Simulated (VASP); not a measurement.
# AgCl (Fm-3m) in VASP: G0W0 quasiparticle levels with PBE

Aim: the G0W0 quasiparticle levels of AgCl with PBE.

Program: VASP 6.6.1. These are calculated values, not measurements. Logs are shortened: lines on timing, memory, paths and dates and some standing lists are left out, and cuts for length are marked.

### 1 The cell of the first run

The structure is cubic, space group Fm-3m (No. 225). Conventional cell: a = 5.546 Å, b = 5.546 Å, c = 5.546 Å, α = 90.00°, β = 90.00°, γ = 90.00°. Within 3.7 Å of Ag (site symmetry m-3m) lie 6 Cl at 2.77 Å. Within 3.7 Å of Cl (site symmetry m-3m) lie 6 Ag at 2.77 Å.

### 2 G0W0 quasiparticle levels, PBE

File POSCAR:

```
AgCl
1.0
    0.0000000000      2.7731725637      2.7731725637
    2.7731725637      0.0000000000      2.7731725637
    2.7731725637      2.7731725637      0.0000000000
Ag Cl
1 1
Direct
    0.0000000000      0.0000000000      0.0000000000
    0.5000000000      0.5000000000      0.5000000000
```

File INCAR.step1:

```
  ALGO = Normal
  EDIFF = 1E-8
  ENCUT = 500
  GGA = PE
  ISMEAR = 0
  LASPH = T
  LCHARG = F
  LREAL = F
  LWAVE = T
  NELM = 100
  PREC = Accurate
  SIGMA = 0.01
```

File INCAR.step2:

```
  ALGO = Exact
  EDIFF = 1E-8
  ENCUT = 500
  GGA = PE
  ISMEAR = 0
  ISTART = 1
  LASPH = T
  LCHARG = F
  LOPTICS = T
  LREAL = F
  LWAVE = T
  NBANDS = 65
  NELM = 1
  PREC = Accurate
  SIGMA = 0.01
```

File INCAR.step3:

```
  ALGO = EVGW0
  EDIFF = 1E-8
  ENCUT = 500
  ENCUTGW = 150.0
  GGA = PE
  ISMEAR = 0
  ISTART = 1
  LASPH = T
  LCHARG = F
  LREAL = F
  LWAVE = F
  NBANDS = 65
  NBANDSGW = 17
  NELMGW = 1
  NOMEGA = 48
  PREC = Accurate
  PRECFOCK = Fast
  SIGMA = 0.01
```

File KPOINTS:

```
k-points
0
Gamma
  6 6 6
```

Potentials or basis: VASP PAW PBE potentials, release 64 (Ag_GW, Cl_GW).

Started as:

```sh
$ cat potpaw_PBE.64/Ag_GW/POTCAR potpaw_PBE.64/Cl_GW/POTCAR > POTCAR
$ cp INCAR.step1 INCAR
$ mpirun -np 1 vasp_std > vasp.out
$ cp INCAR.step2 INCAR
$ mpirun -np 1 vasp_std > vasp.out
$ cp INCAR.step3 INCAR
$ mpirun -np 1 vasp_std > vasp.out
```

OUTCAR:

```text
EDIFF = 1E-8
   ENCUT = 500
   ENCUTGW = 150.0
   GGA = PE
   ISMEAR = 0
   ISTART = 1
   LASPH = T
   LREAL = F
   NELMGW = 1
   PREC = Accurate
   PRECFOCK = Fast

 ion  position               nearest neighbor table
   1  0.000  0.000  0.000-   2 2.77   2 2.77   2 2.77   2 2.77   2 2.77   2 2.77
   2  0.500  0.500  0.500-   1 2.77   1 2.77   1 2.77   1 2.77   1 2.77   1 2.77

  LATTYP: Found a face centered cubic cell.
 ALAT       =     5.5463451274

  Lattice vectors:

 A1 = (   0.0000000000,   2.7731725637,   2.7731725637)
 A2 = (   2.7731725637,   0.0000000000,   2.7731725637)
 A3 = (   2.7731725637,   2.7731725637,   0.0000000000)

Analysis of symmetry for initial positions (statically):
=====================================================================
 Subroutine PRICEL returns:
 Original cell was already a primitive cell.

 Routine SETGRP: Setting up the symmetry group for a
 face centered cubic supercell.

 Subroutine GETGRP returns: Found 48 space group operations
 (whereof 48 operations were pure point group operations)
 out of a pool of 48 trial point group operations.

The static configuration has the point symmetry O_h .

Analysis of symmetry for dynamics (positions and initial velocities):
=====================================================================
 Subroutine PRICEL returns:
 Original cell was already a primitive cell.

 Routine SETGRP: Setting up the symmetry group for a
 face centered cubic supercell.

 Subroutine GETGRP returns: Found 48 space group operations
 (whereof 48 operations were pure point group operations)
 out of a pool of 48 trial point group operations.

The dynamic configuration has the point symmetry O_h .

 Subroutine INISYM returns: Found 48 space group operations
 (whereof 48 operations are pure point group operations),
 and found     1 'primitive' translations

----------------------------------------------------------------------------------------

                                     Primitive cell

  volume of cell :      42.6541

  direct lattice vectors                    reciprocal lattice vectors
     0.000000000  2.773172564  2.773172564    -0.180298913  0.180298913  0.180298913
     2.773172564  0.000000000  2.773172564     0.180298913 -0.180298913  0.180298913
     2.773172564  2.773172564  0.000000000     0.180298913  0.180298913 -0.180298913

  length of vectors
     3.921858250  3.921858250  3.921858250     0.312286879  0.312286879  0.312286879

  position of ions in fractional coordinates (direct lattice)
     0.000000000  0.000000000  0.000000000
     0.500000000  0.500000000  0.500000000

  ion indices of the primitive-cell ions
   primitive index   ion index
                 1           1
                 2           2

----------------------------------------------------------------------------------------

 KPOINTS: k-points

Automatic generation of k-mesh.
 Grid dimensions read from file:
 generate k-points for:    6    6    6

 Generating k-lattice:

  Cartesian coordinates                     Fractional coordinates (reciprocal lattice)
    -0.030049819  0.030049819  0.030049819     0.166666667  0.000000000  0.000000000
     0.030049819 -0.030049819  0.030049819     0.000000000  0.166666667  0.000000000
     0.030049819  0.030049819 -0.030049819     0.000000000  0.000000000  0.166666667

  Length of vectors
     0.052047813  0.052047813  0.052047813

  Shift w.r.t. Gamma in fractional coordinates (k-lattice)
     0.000000000  0.000000000  0.000000000

 Subroutine IBZKPT returns following result:
 ===========================================

 Found     16 irreducible k-points:

 Following reciprocal coordinates:
            Coordinates               Weight
  0.000000  0.000000  0.000000      1.000000
  0.166667  0.000000  0.000000      8.000000
  0.333333  0.000000  0.000000      8.000000
  0.500000  0.000000  0.000000      4.000000
  0.166667  0.166667  0.000000      6.000000
  0.333333  0.166667  0.000000     24.000000
[... 8 lines left out ...]
 -0.333333  0.333333  0.166667     24.000000
 -0.333333  0.500000  0.166667     12.000000
   k-points           NKPTS =     16   k-points in BZ     NKDIM =    216   number of bands    NBANDS=     65
   number of dos      NEDOS =    301   number of ions     NIONS =      2
   total plane-waves  NPLWV =  27000
   dimension x,y,z NGX =    30 NGY =   30 NGZ =   30
   dimension x,y,z NGXF=    60 NGYF=   60 NGZF=   60
   ions per type =               1   1
   NGX,Y,Z   is equivalent  to a cutoff of  12.72, 12.72, 12.72 a.u.
   NGXF,Y,Z  is equivalent  to a cutoff of  25.43, 25.43, 25.43 a.u.
 SYSTEM =  unknown system
   PREC   = accura    normal or accurate (medium, high low for compatibility)
   ISTART =      1    job   : 0-new  1-cont  2-samecut
   ICHARG =      0    charge: 1-file 2-atom 10-const
   ISPIN  =      1    spin polarized calculation?
   LNONCOLLINEAR =      F non collinear calculations
   LSORBIT =      F    spin-orbit coupling
   LASPH  =      T    aspherical Exc in radial PAW
   ENCUT  =  500.0 eV  36.75 Ry    6.06 a.u.   7.15  7.15  7.15*2*pi/ulx,y,z
   NELM   =     60;   NELMIN=  2; NELMDL=  0     # of ELM steps
   EDIFF  = 0.1E-07   stopping-criterion for ELM
   LREAL  =      F    real-space projection
   EDIFFG = 0.1E-06   stopping-criterion for IOM
   NSW    =      0    number of steps for IOM
   IBRION =     -1    ionic relax: 0-MD 1-quasi-New 2-CG
   NFREE  =      0    steps in history (QN), initial steepest desc. (CG)
   ISIF   =      0    stress and relaxation
   ISYM   =      3    0-nonsym 1-usesym 2-fastsym
   POTIM  = 0.5000    time-step for ionic-motion
   TEBEG  =    0.0;   TEEND  =   0.0 temperature during run
   PSTRESS=    0.0 pullay stress
   NELECT =      18.0000    total number of electrons
   NUPDOWN=      -1.0000    fix difference up-down
   EMIN   =  10.00;   EMAX   =-10.00  energy-range for DOS
   EFERMI =   0.00;   METHOD = LEGACY
   ISMEAR =     0;   SIGMA  =   0.01  broadening in eV -4-tet -1-fermi 0-gaus
   EFERMI_NEDOS =   21; number of points for ismear=-14 and -15
   IALGO  =     38    algorithm
   IMIX   =      4    mixing-type and parameters
     AMIX     =   0.40;   BMIX     =  1.00
     AMIX_MAG =   1.60;   BMIX_MAG =  1.00
  volume/ion in A,a.u.               =      21.33       143.92
  Fermi-wavevector in a.u.,A,eV,Ry     =   1.227945  2.320479 20.515517  1.507848
  Thomas-Fermi vector in A             =   2.362889
   LORBIT       =      0    0 simple, 1 ext, 2 COOP (PROOUT), +10 PAW based schemes
   GGA     = PE    functional components
   LHFCALC =     T    Hartree Fock is set to
   PRECFOCK=fast      Normal, Fast or Accurate (Low or Medium for compatibility)
   ENCUT4O =  -1.0   cutoff for four orbital integrals eV
   NKREDX  =     1    reduce k-point grid by
   NKREDY  =     1    reduce k-point grid by
   NKREDZ  =     1    reduce k-point grid by
   AEXX    =    1.0000 exact exchange contribution
   HFSCREEN=    0.0000 screening length (either q_TF or 0.3 A-1)
   HFSCREENC=   0.0000 screening length for correlation (either q_TF or 0.3 A-1)
   ENCUTFOCK=  -1.0 apply spherical cutoff to Coloumb kernel
   IVDW    =     0    specifies the selected vdW correction
   LEPSILON=     F    determine dielectric tensor
   LRPA    =     F    only Hartree local field effects (RPA)
   LRPAFORCE           =     F    calculate RPA forces
   ENCUTGW             = 150.0    cutoff for response function in eV
   ENCUTGWSOFT         = 120.0    soft cutoff for Coulomb kernel in GW response function in eV
   ENCUTLF             =  -1.0    cutoff for local field effects
   NELMGW              =     1    number of iterations in solving QP/BSE equation
   NELMHF              =     1    number of iterations in the inner HF iteration
   NKREDLFX            =     1    NKREDLFY  =   1   NKREDLFZ  =   1
 non-spin polarized calculation
 Gauss-broadening in eV      SIGMA  =   0.01
  energy-cutoff  :      500.00
  volume of cell :       42.65
 maximum number of plane-waves:      1106
 NGX is ok and might be reduce to    30
  NGX = 16; NGY = 16; NGZ = 16
   NGX = 15   NGY = 15   NGZ = 15
 maximum number of plane-waves:       190

 QP shifts <psi_nk| G(iteration)W_0 |psi_nk>: iteration 1
 for sc-GW calculations column KS-energies equals QP-energies in previous step
 and V_xc(KS)=  KS-energies - (<T + V_ion + V_H > + <T+V_H+V_ion>^1  + <V_x>^1)

 k-point   1 :       0.0000    0.0000    0.0000
  band No.  KS-energies  QP-energies   sigma(KS)   V_xc(KS)     V^pw_x(r,r')   Z            occupation Imag(sigma)

      1     -11.4380     -11.7973     -15.4070     -14.8410     -24.0369       0.6348       2.0000       1.2789
      2       1.2681      -0.1501     -16.2609     -14.2980     -21.0243       0.7225       2.0000       0.1873
      3       1.2681      -0.1501     -16.2609     -14.2980     -21.0243       0.7225       2.0000       0.1873
      4       1.2681      -0.1501     -16.2609     -14.2980     -21.0243       0.7225       2.0000       0.1873
      5       1.3094      -0.0751     -16.4991     -14.5646     -21.4392       0.7157       2.0000       0.2006
      6       1.3094      -0.0751     -16.4991     -14.5646     -21.4392       0.7157       2.0000       0.2006
[... 9 lines left out ...]
     16      17.0286      17.8006      -8.8318      -9.7967      -3.2209       0.8001       0.0000      -0.6349
     17      17.0286      17.8006      -8.8318      -9.7967      -3.2209       0.8001       0.0000      -0.6349

 k-point   2 :       0.1667    0.0000    0.0000
  band No.  KS-energies  QP-energies   sigma(KS)   V_xc(KS)     V^pw_x(r,r')   Z            occupation Imag(sigma)

      1     -11.3348     -11.6971     -15.5055     -14.9409     -24.1063       0.6416       2.0000       1.2626
      2       0.2148      -0.6811     -14.5776     -13.3373     -18.1504       0.7223       2.0000       0.1881
      3       0.4081      -0.6678     -15.6993     -14.1879     -20.0498       0.7119       2.0000       0.2058
      4       0.4081      -0.6678     -15.6993     -14.1879     -20.0498       0.7119       2.0000       0.2058
      5       1.3588      -0.0573     -16.3802     -14.4208     -21.1622       0.7227       2.0000       0.1863
      6       1.3588      -0.0573     -16.3802     -14.4208     -21.1622       0.7227       2.0000       0.1863
[... 9 lines left out ...]
     16      16.3824      16.9344      -7.8955      -8.5840      -2.7227       0.8016       0.0000      -0.4511
     17      17.0258      26.2798     -14.7704     -29.9771      -0.3247       0.6086       0.0000      -0.2891

 k-point   3 :       0.3333    0.0000    0.0000
  band No.  KS-energies  QP-energies   sigma(KS)   V_xc(KS)     V^pw_x(r,r')   Z            occupation Imag(sigma)

      1     -11.1151     -11.4742     -15.7260     -15.1694     -24.2703       0.6451       2.0000       1.2301
      2      -1.0301      -1.9360     -13.7142     -12.4388     -17.4789       0.7103       2.0000       0.2600
      3      -0.2232      -1.3028     -15.5115     -13.9752     -20.0334       0.7027       2.0000       0.2318
      4      -0.2232      -1.3028     -15.5115     -13.9752     -20.0334       0.7027       2.0000       0.2318
      5       1.5400       0.1212     -16.5912     -14.6319     -21.3835       0.7242       2.0000       0.1821
      6       1.5400       0.1212     -16.5912     -14.6319     -21.3835       0.7242       2.0000       0.1821
[... 9 lines left out ...]
     16      16.4375      17.0990      -8.1536      -8.9770      -3.1048       0.8033       0.0000      -0.4285
     17      17.0266      26.1999     -14.8228     -29.9435      -0.3350       0.6067       0.0000      -0.2915

 k-point   4 :       0.5000    0.0000    0.0000
  band No.  KS-energies  QP-energies   sigma(KS)   V_xc(KS)     V^pw_x(r,r')   Z            occupation Imag(sigma)

      1     -10.9975     -11.3542     -15.8526     -15.3016     -24.3686       0.6472       2.0000       1.2129
      2      -1.5276      -2.4503     -13.4248     -12.1203     -17.3234       0.7074       2.0000       0.3018
      3      -0.4446      -1.5229     -15.4481     -13.9039     -20.0332       0.6983       2.0000       0.2416
      4      -0.4446      -1.5229     -15.4481     -13.9039     -20.0332       0.6983       2.0000       0.2416
      5       1.6345       0.2125     -16.7081     -14.7490     -21.5095       0.7259       2.0000       0.1804
      6       1.6345       0.2125     -16.7081     -14.7490     -21.5095       0.7259       2.0000       0.1804
[... 205 lines left out ...]
      2      -0.9483      -1.8734     -13.9977     -12.6903     -17.9114       0.7075       2.0000       0.2554
      3      -0.2380      -1.2719     -15.3494     -13.8809     -19.7270       0.7041       2.0000       0.2269
      4       0.0772      -0.8894     -14.6467     -13.3000     -18.5074       0.7178       2.0000       0.2037
      5       1.4588       0.0844     -16.3778     -14.4810     -21.0481       0.7246       2.0000       0.1812
      6       1.6394       0.2326     -16.7217     -14.7792     -21.5627       0.7242       2.0000       0.1823
[... 9 lines left out ...]
     16      17.8800      19.0665     -10.0488     -11.5612      -4.8937       0.7845       0.0000      -0.4301
     17      19.5147      20.5508     -10.0277     -11.3483      -4.7443       0.7845       0.0000      -0.6210

 k-point  15 :      -0.3333    0.3333    0.1667
  band No.  KS-energies  QP-energies   sigma(KS)   V_xc(KS)     V^pw_x(r,r')   Z            occupation Imag(sigma)

      1     -10.9595     -11.3164     -15.9071     -15.3565     -24.4223       0.6483       2.0000       1.1999
      2      -0.8495      -1.7634     -13.9222     -12.6327     -17.7491       0.7087       2.0000       0.2493
      3      -0.3299      -1.2945     -14.5863     -13.2288     -18.5936       0.7106       2.0000       0.2249
      4      -0.2786      -1.2948     -15.1449     -13.7053     -19.4331       0.7059       2.0000       0.2271
      5       1.5643       0.1632     -16.6106     -14.6765     -21.4007       0.7244       2.0000       0.1819
      6       1.6401       0.2376     -16.6192     -14.6892     -21.3557       0.7267       2.0000       0.1787
[... 9 lines left out ...]
     16      17.0953      18.4439      -9.9807     -11.7046      -4.3428       0.7823       0.0000      -0.4730
     17      18.5523      19.7444     -10.1991     -11.7299      -4.9049       0.7787       0.0000      -0.4979

 k-point  16 :      -0.3333    0.5000    0.1667
  band No.  KS-energies  QP-energies   sigma(KS)   V_xc(KS)     V^pw_x(r,r')   Z            occupation Imag(sigma)

      1     -10.9552     -11.3125     -15.9192     -15.3672     -24.4363       0.6473       2.0000       1.1957
      2      -0.4688      -1.3446     -13.9156     -12.6904     -17.5731       0.7149       2.0000       0.2254
      3      -0.2947      -1.2603     -14.9713     -13.6049     -19.0835       0.7067       2.0000       0.2217
      4       0.0055      -0.9255     -14.4523     -13.1544     -18.2124       0.7174       2.0000       0.2042
      5       1.5369       0.2851     -16.1711     -14.4512     -20.5417       0.7278       2.0000       0.1723
      6       1.7465       0.3662     -16.8649     -14.9555     -21.7721       0.7229       2.0000       0.1837
[... 9 lines left out ...]
     16      17.7703      18.7917      -9.7343     -11.0305      -4.5224       0.7880       0.0000      -0.4679
     17      18.3673      19.6253     -10.4182     -12.0588      -5.1158       0.7668       0.0000      -0.4166
```

Run time: 19 min. Hardware: 1 thread of Intel Xeon 8259CL, shared host; peak memory 0.6 GiB.

What came out:

```yaml
Quasiparticle_gap: 2.25 eV
Least_direct_quasiparticle_gap: 4.31 eV
Band_gap_of_the_starting_levels_on_the_mesh: 0.91 eV
Least_direct_gap_of_the_starting_levels_on_the_mesh: 3.23 eV
```

Caveat: bands, screening cutoff and mesh are small and nothing is extrapolated, so the quasiparticle values aren't converged.
